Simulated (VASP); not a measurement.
# Si23O47 (a cell with a defect) in VASP: further runs

Aim: see how the results for Si23O47 (a cell with a defect) move with the level of theory and the settings. Levels: PBEsol, r2SCAN. Tasks: relaxation of the atoms, single point.

Everything below comes from runs of VASP 6.6.1. Logs are shortened: lines on timing, memory, paths and dates and some standing lists are left out, and cuts for length are marked.

### 1 The cell of the first run

The cell holds a defect, 70 atoms: a = 8.389 Å, b = 8.389 Å, c = 8.036 Å, α = 90.00°, β = 90.00°, γ = 90.00°.

### 2 Relaxation of the atoms, PBEsol

The input, INCAR:

```
ALGO = Normal
EDIFF = 1E-7
EDIFFG = -0.03
ENCUT = 520
GGA = PS
GGA_COMPAT = False
IBRION = 2
ISIF = 2
ISMEAR = -1
ISYM = -1
KPAR = 1
LASPH = True
LCHARG = False
LREAL = Auto
LWAVE = False
NELM = 120
NELMIN = 4
NSW = 100
PREC = Accurate
SIGMA = 0.05
```

The input, KPOINTS:

```
explicit points
1
Reciprocal
  0.25000000   0.25000000   0.25000000 1
```

The input, POSCAR:

```
Si23O47
1.0
    8.3886930000      0.0000000000      0.0000000000
    0.0000000000      8.3886930000      0.0000000000
    0.0000000000      0.0000000000      8.0356430000
Si O
23 47
Direct
    0.9985850000      0.0020290000      0.0013140000
    0.0007300000      0.0012560000      0.3355200000
    0.0024440000      0.9999050000      0.6695280000
    0.9986230000      0.4992590000      0.9923690000
    0.9966030000      0.5008610000      0.3339890000
    0.0005990000      0.5017240000      0.6693090000
    0.4974710000      0.9989370000      0.9956740000
    0.5011120000      0.9981330000      0.3324590000
    0.4986750000      0.0014900000      0.6724160000
    0.5045770000      0.4972390000      0.9996580000
    0.4974130000      0.5018640000      0.6671390000
    0.2519800000      0.2476630000      0.1660650000
    0.2494130000      0.2468540000      0.5030510000
    0.2525850000      0.2472610000      0.8328930000
    0.2478450000      0.7488330000      0.1652730000
    0.2522070000      0.7458050000      0.4984940000
    0.2535030000      0.7452550000      0.8304520000
    0.7495380000      0.2498600000      0.1710830000
    0.7507150000      0.2528910000      0.5042740000
    0.7486680000      0.2517910000      0.8324390000
    0.7496900000      0.7524390000      0.1668100000
    0.7493390000      0.7516650000      0.5034500000
    0.7496000000      0.7511880000      0.8278940000
    0.1498830000      0.1540360000      0.9970380000
    0.1513700000      0.1528200000      0.3339500000
    0.1555080000      0.1552200000      0.6637150000
    0.1544230000      0.6510280000      0.9988840000
    0.1551200000      0.6517510000      0.3335530000
    0.1545350000      0.6529830000      0.6673870000
    0.6536670000      0.1543050000      0.0019220000
    0.6522620000      0.1535720000      0.3317480000
    0.6512510000      0.1531780000      0.6667360000
    0.6582640000      0.6535160000      0.0023320000
    0.6527140000      0.6571550000      0.6626130000
    0.3470850000      0.3453220000      0.9986260000
    0.3418160000      0.3520890000      0.3369300000
    0.3461890000      0.3502290000      0.6668850000
    0.3443360000      0.8514510000      0.9978420000
    0.3423150000      0.8479590000      0.3367730000
    0.3479370000      0.8465060000      0.6669920000
    0.8474350000      0.3452010000      0.0040280000
    0.8536620000      0.3533600000      0.3335430000
    0.8436840000      0.3469340000      0.6681070000
    0.8459890000      0.8432920000      0.9980220000
    0.8452450000      0.8453440000      0.3319250000
    0.8466660000      0.8496870000      0.6716930000
    0.0980580000      0.4010230000      0.1702800000
    0.0982640000      0.4005640000      0.5002630000
    0.0942090000      0.4020900000      0.8290700000
    0.0973820000      0.9004440000      0.1695840000
    0.0971680000      0.9064720000      0.4982470000
    0.0958410000      0.9002960000      0.8340670000
    0.5994100000      0.4034330000      0.1668000000
    0.6022800000      0.3997280000      0.5006860000
    0.5993890000      0.4029300000      0.8299170000
    0.5975130000      0.9098040000      0.1683540000
    0.5941610000      0.9039970000      0.4945880000
    0.5973010000      0.9025580000      0.8329770000
    0.4034140000      0.0981140000      0.1668840000
    0.4041450000      0.0950710000      0.4972600000
    0.3985630000      0.0983970000      0.8287550000
    0.4017750000      0.5981960000      0.1633180000
    0.4038790000      0.5975590000      0.5013610000
    0.4078030000      0.5961680000      0.8324290000
    0.9043780000      0.0975370000      0.1647160000
    0.9054200000      0.0981080000      0.4966700000
    0.8990570000      0.0974880000      0.8353470000
    0.9062320000      0.5987270000      0.1648710000
    0.9032130000      0.5960610000      0.5022630000
    0.9030230000      0.5972810000      0.8339760000
```

Potentials or basis: VASP PAW PBE potentials, release 64 (Si, O).

The run is started by

```console
$ cat potpaw_PBE.64/Si/POTCAR potpaw_PBE.64/O/POTCAR > POTCAR
$ mpirun -np 4 vasp_std > vasp.out
```

OUTCAR:

```text
EDIFF = 1E-7
   EDIFFG = -0.03
   ENCUT = 520
   GGA = PS
   IBRION = 2
   ISIF = 2
   ISMEAR = -1
   ISYM = -1
   LASPH = True
   LREAL = Auto
   NELM = 120
   NELMIN = 4
   NSW = 100
   PREC = Accurate

 ion  position               nearest neighbor table
   1  0.999  0.002  0.001-  65 1.73  67 1.77  52 1.79  24 1.80  50 1.80  44 1.85   3 2.67   2 2.69

   2  0.001  0.001  0.336-  66 1.73  51 1.73  50 1.77  65 1.79  25 1.79  45 1.85   3 2.68   1 2.69

   3  0.002  1.000  0.670-  52 1.75  51 1.77  67 1.79  66 1.81  46 1.82  26 1.83   1 2.67   2 2.68

   4  0.999  0.499  0.992-  70 1.71  49 1.74  68 1.79  41 1.81  27 1.83  47 1.85   6 2.60   5 2.75

   5  0.997  0.501  0.334-  42 1.72  69 1.75  68 1.76  47 1.78  48 1.79  28 1.84   6 2.69   4 2.75

   6  0.001  0.502  0.669-  49 1.72  70 1.75  69 1.76  48 1.80  29 1.81  43 1.85   4 2.60   5 2.69
[... 61 lines left out ...]
  54  0.602  0.400  0.501-  19 1.75  11 1.82
  55  0.599  0.403  0.830-  10 1.77  11 1.77  20 1.78
  56  0.598  0.910  0.168-   8 1.72   7 1.79  21 1.84
  57  0.594  0.904  0.495-   8 1.71  22 1.83   9 1.83
  58  0.597  0.903  0.833-   9 1.74   7 1.75  23 1.80
  59  0.403  0.098  0.167-   8 1.77  12 1.79   7 1.79
  60  0.404  0.095  0.497-   8 1.75   9 1.80  13 1.82
  61  0.399  0.098  0.829-   9 1.72  14 1.75   7 1.78
  62  0.402  0.598  0.163-  10 1.79  15 1.81
  63  0.404  0.598  0.501-  11 1.74  16 1.78
  64  0.408  0.596  0.832-  11 1.72  10 1.78  17 1.80
  65  0.904  0.098  0.165-   1 1.73   2 1.79  18 1.82
  66  0.905  0.098  0.497-   2 1.73   3 1.81  19 1.84
  67  0.899  0.097  0.835-   1 1.77   3 1.79  20 1.81
  68  0.906  0.599  0.165-   5 1.76   4 1.79  21 1.84
  69  0.903  0.596  0.502-   5 1.75   6 1.76  22 1.84
  70  0.903  0.597  0.834-   4 1.71   6 1.75  23 1.82

IMPORTANT INFORMATION: All symmetrisations will be switched off!
NOSYMM: (Re-)initialisation of all symmetry stuff for point group C_1.

----------------------------------------------------------------------------------------

                                     Primitive cell

  volume of cell :     565.4696

  direct lattice vectors                    reciprocal lattice vectors
     8.388693000  0.000000000  0.000000000     0.119208082  0.000000000  0.000000000
     0.000000000  8.388693000  0.000000000     0.000000000  0.119208082  0.000000000
     0.000000000  0.000000000  8.035643000     0.000000000  0.000000000  0.124445548

  length of vectors
     8.388693000  8.388693000  8.035643000     0.119208082  0.119208082  0.124445548

  position of ions in fractional coordinates (direct lattice)
     0.998585000  0.002029000  0.001314000
     0.000730000  0.001256000  0.335520000
     0.002444000  0.999905000  0.669528000
     0.998623000  0.499259000  0.992369000
     0.996603000  0.500861000  0.333989000
     0.000599000  0.501724000  0.669309000
[... 62 lines left out ...]
     0.903213000  0.596061000  0.502263000
     0.903023000  0.597281000  0.833976000

  ion indices of the primitive-cell ions
   primitive index   ion index
                 1           1
                 2           2
                 3           3
                 4           4
                 5           5
                 6           6
[... 62 lines left out ...]
                69          69
                70          70

----------------------------------------------------------------------------------------

 KPOINTS: explicit points

Read explicit list of k-points.

 Found      1 k-points:

 Following reciprocal coordinates:
            Coordinates               Weight
  0.250000  0.250000  0.250000      1.000000
   k-points           NKPTS =      1   k-points in BZ     NKDIM =      1   number of bands    NBANDS=    224
   number of dos      NEDOS =    301   number of ions     NIONS =     70
   total plane-waves  NPLWV = 245760
   dimension x,y,z NGX =    64 NGY =   64 NGZ =   60
   dimension x,y,z NGXF=   128 NGYF=  128 NGZF=  120
   ions per type =              23  47
   NGX,Y,Z   is equivalent  to a cutoff of  12.68, 12.68, 12.41 a.u.
[... 37 lines left out ...]
   LRPA    =     F    only Hartree local field effects (RPA)
 conjugate gradient relaxation of ions
 non-spin polarized calculation
  energy-cutoff  :      520.00
  volume of cell :      565.47
 maximum number of plane-waves:     15222
 NGX is ok and might be reduce to    64

--------------------------------------- Ionic step        1  -------------------------------------------

 number of electron     373.9999970 magnetization

 Free energy of the ion-electron system (eV)
  ---------------------------------------------------
  ext. energy  EPLUGINS =         0.00000000
  ---------------------------------------------------
  free energy    TOTEN  =      -557.88765620 eV

  energy without entropy =     -557.76387319  energy(sigma->0) =     -557.82576469

------------------------ aborting loop because EDIFF is reached ----------------------------------------

  FORCE on cell =-STRESS in cart. coord.  units (eV):
  Direction    XX          YY          ZZ          XY          YZ          ZX
  --------------------------------------------------------------------------------------
  -------------------------------------------------------------------------------------
  Total       -0.3665419     -1.5806298     10.1536100      5.1102244     -0.8138517      0.2291916
  in kB       -1.0385443     -4.4784890     28.7688052     14.4790918     -2.3059328      0.6493816
  external PRESSURE =       7.7505907 kB  Pullay stress =       0.0000000 kB
[... 293 lines left out ...]
  FREE ENERGIE OF THE ION-ELECTRON SYSTEM (eV)
  ---------------------------------------------------
  free  energy   TOTEN  =      -560.9104949265 eV

  energy  without entropy=     -560.7939275304  energy(sigma->0) =     -560.85221123

[... ionic steps 4 to 20 ...]

--------------------------------------- Ionic step       21  -------------------------------------------

 number of electron     373.9999890 magnetization

------------------------ aborting loop because EDIFF is reached ----------------------------------------

  FORCE on cell =-STRESS in cart. coord.  units (eV):
  Direction    XX          YY          ZZ          XY          YZ          ZX
  --------------------------------------------------------------------------------------
  -------------------------------------------------------------------------------------
  Total        3.7581182      3.6847540     14.0496463      8.6655814      0.9118230      0.9515905
  in kB       10.6480918     10.4402248     39.8076681     24.5526885      2.5835204      2.6961959
  external PRESSURE =      20.2986616 kB  Pullay stress =       0.0000000 kB
[... 193 lines left out ...]
  energy  without entropy=     -561.6931042219  energy(sigma->0) =     -561.74546797

--------------------------------------- Ionic step       23  -------------------------------------------

 number of electron     373.9999891 magnetization

 Free energy of the ion-electron system (eV)
  ---------------------------------------------------
  ext. energy  EPLUGINS =         0.00000000
  ---------------------------------------------------
  free energy    TOTEN  =      -561.79783494 eV

  energy without entropy =     -561.69308611  energy(sigma->0) =     -561.74546052

 E-fermi :   7.3255     XC(G=0): -12.2608

 val. band max:        7.2528521012   @ k =   0.2500   0.2500   0.2500
 cond. band min:       7.3950246355   @ k =   0.2500   0.2500   0.2500
 fundamental gap:      0.1421725343
 Fermi energy:         7.3255084460

 k-point     1 :       0.2500    0.2500    0.2500
  band No.  band energies     occupation
      1     -14.8263      2.00000
      2     -14.2147      2.00000
      3     -14.1324      2.00000
      4     -14.0946      2.00000
      5     -13.5816      2.00000
      6     -13.4962      2.00000
[... 191 lines left out ...]
    198      15.0788      0.00000
    199      15.2307      0.00000
 [bands above 199 left out]

------------------------ aborting loop because EDIFF is reached ----------------------------------------

  FORCE on cell =-STRESS in cart. coord.  units (eV):
  Direction    XX          YY          ZZ          XY          YZ          ZX
  --------------------------------------------------------------------------------------
  -------------------------------------------------------------------------------------
  Total        3.7544242      3.7147945     14.0094994      8.6921114      0.9048922      0.9245497
  in kB       10.6376253     10.5253401     39.6939175     24.6278575      2.5638829      2.6195797
  external PRESSURE =      20.2856277 kB  Pullay stress =       0.0000000 kB
[... 85 lines left out ...]
  FREE ENERGIE OF THE ION-ELECTRON SYSTEM (eV)
  ---------------------------------------------------
  free  energy   TOTEN  =      -561.7978349362 eV

  energy  without entropy=     -561.6930861120  energy(sigma->0) =     -561.74546052

 reached required accuracy - stopping structural energy minimisation
```

Run time: 21 min. Hardware: 4 MPI ranks of AMD EPYC 7R43 (Zen 3), shared host; peak memory 0.25 GiB.

Results:

* Free energy: -561.7978 eV
* Energy gained by relaxing: 55.9 meV/atom
* Ionic steps: 23
* Pressure after relaxing: 2.0 GPa
* Largest force after relaxing: 0.029 eV/Å

Forces on the atoms (eV/Å):
```
Si  -0.003 -0.004  0.000
Si   0.014  0.008  0.012
Si  -0.004 -0.012  0.002
Si  -0.006 -0.004 -0.016
Si   0.004  0.010  0.011
Si  -0.008 -0.004 -0.002
Si  -0.008 -0.004 -0.008
Si   0.006  0.000  0.010
Si  -0.001 -0.004  0.002
Si   0.000  0.002  0.006
Si   0.012  0.007 -0.004
Si   0.004  0.010  0.013
Si  -0.002  0.004 -0.014
Si  -0.020 -0.019 -0.009
Si   0.006  0.020  0.005
Si  -0.003  0.025 -0.009
Si   0.006  0.003 -0.010
Si   0.016 -0.002  0.008
Si   0.019  0.001 -0.005
Si   0.002  0.002 -0.001
Si  -0.002 -0.007  0.027
Si  -0.002 -0.006 -0.001
Si   0.005  0.003 -0.023
O   -0.003 -0.008  0.004
O    0.010  0.010 -0.003
O   -0.004 -0.003  0.002
O   -0.002 -0.002 -0.003
O   -0.013  0.001 -0.001
O    0.002 -0.006  0.005
O   -0.009  0.000 -0.006
O    0.011 -0.007  0.000
O   -0.005 -0.002  0.002
O   -0.010 -0.009  0.003
O   -0.015 -0.013  0.003
O    0.005  0.009 -0.004
O    0.001  0.000 -0.003
O    0.010  0.003  0.018
O   -0.003 -0.007 -0.003
O    0.006  0.009 -0.003
O   -0.001 -0.008  0.009
O   -0.001 -0.001 -0.006
O    0.005 -0.004  0.000
O   -0.002 -0.002  0.005
O    0.001  0.005 -0.013
O   -0.019 -0.016 -0.012
O   -0.006  0.001  0.012
O   -0.001  0.005 -0.003
O   -0.011  0.009  0.004
O    0.018 -0.001  0.006
O   -0.009  0.001 -0.005
O   -0.002 -0.001  0.003
O    0.011 -0.013  0.002
O   -0.011  0.008  0.001
O   -0.010  0.018  0.004
O   -0.001  0.000  0.000
O    0.008 -0.003 -0.007
O   -0.002  0.007  0.000
O    0.006  0.003  0.001
O    0.005 -0.002 -0.007
O    0.002 -0.006  0.001
O    0.007  0.008  0.000
O    0.007 -0.017 -0.006
O    0.006 -0.008 -0.003
O    0.000  0.000  0.004
O    0.000 -0.010 -0.003
O   -0.005  0.000  0.000
O   -0.014  0.008 -0.002
O    0.001  0.008  0.003
O    0.005 -0.001 -0.003
O   -0.001  0.008  0.006
```

The path:
```
step  energy change (eV)  largest force (eV/Å)  pressure (GPa)
   1              0.0000                4.5475            0.78
   2             -0.5413                5.5400            4.18
   3             -3.0228                2.1991            0.97
   4             -3.4801                1.7401            1.90
   5             -3.6040                1.0431            1.48
   6             -3.7628                1.3769            1.62
   7             -3.7812                0.9091            1.55
   8             -3.8474                0.8077            2.02
   9             -3.8513                0.4746            1.93
  10             -3.8817                0.3814            2.05
  11             -3.8822                0.3048            2.04
  12             -3.8982                0.1473            2.02
  13             -3.8982                0.1597            2.02
  14             -3.9040                0.1950            1.98
  15             -3.9041                0.1593            1.99
  16             -3.9067                0.1195            1.99
  17             -3.9067                0.1066            1.99
  18             -3.9084                0.0608            2.02
  19             -3.9084                0.0615            2.02
  20             -3.9096                0.0450            2.03
  21             -3.9096                0.0527            2.03
  22             -3.9102                0.0308            2.03
  23             -3.9102                0.0291            2.03
```

Final structure:
```
Si O
1.0
     8.38869    0.00000    0.00000
     0.00000    8.38869    0.00000
     0.00000    0.00000    8.03564
Si O
23 47
Direct
  0.00515 0.00528 0.00003
  0.01013 0.01026 0.33326
  0.00532 0.00546 0.66654
  0.99925 0.49909 0.99953
  0.99823 0.49974 0.33311
  0.99867 0.49809 0.66707
  0.49901 0.99940 0.99952
  0.49964 0.99834 0.33313
  0.49796 0.99875 0.66710
  0.49923 0.49939 0.00972
  0.49899 0.49909 0.65610
  0.25499 0.25505 0.17019
  0.25528 0.25533 0.49581
  0.25146 0.25160 0.83341
  0.25459 0.74310 0.16708
  0.25501 0.74328 0.49977
  0.25117 0.74668 0.83334
  0.74297 0.25475 0.16704
  0.74320 0.25506 0.49973
  0.74655 0.25131 0.83328
  0.75859 0.75875 0.14885
  0.75878 0.75889 0.51736
  0.74965 0.74973 0.83297
  0.15490 0.15505 0.00248
  0.15274 0.15281 0.33327
  0.15494 0.15501 0.66401
  0.14685 0.65473 0.99902
  0.15029 0.65207 0.33312
  0.14662 0.65459 0.66744
  0.65471 0.14690 0.99901
  0.65195 0.15036 0.33309
  0.65448 0.14672 0.66746
  0.65599 0.65609 0.99906
  0.65584 0.65589 0.66633
  0.34724 0.34737 0.00050
  0.34460 0.34473 0.33257
  0.34688 0.34710 0.66629
  0.34396 0.85063 0.99895
  0.34553 0.84844 0.33356
  0.34330 0.85127 0.66800
  0.85042 0.34412 0.99894
  0.84826 0.34573 0.33351
  0.85109 0.34346 0.66796
  0.85154 0.85164 0.99314
  0.82329 0.82337 0.33316
  0.85160 0.85165 0.67322
  0.09453 0.40459 0.16642
  0.09505 0.40456 0.49993
  0.09756 0.40302 0.83343
  0.09336 0.90087 0.16901
  0.09316 0.90075 0.49756
  0.10004 0.90641 0.83338
  0.60840 0.40413 0.15491
  0.60539 0.40059 0.51144
  0.59735 0.40426 0.83308
  0.59687 0.89551 0.16687
  0.59668 0.89547 0.49953
  0.59585 0.90076 0.83312
  0.40451 0.09468 0.16644
  0.40453 0.09517 0.49997
  0.40292 0.09776 0.83347
  0.40410 0.60864 0.15499
  0.40066 0.60560 0.51148
  0.40415 0.59750 0.83308
  0.90077 0.09353 0.16901
  0.90064 0.09331 0.49757
  0.90633 0.10021 0.83338
  0.89537 0.59699 0.16680
  0.89541 0.59679 0.49952
  0.90070 0.59597 0.83309
```

Caveat: the PAW data sets were made with another functional, which shifts forces and pressure a little.

[end of part 1 of 2]
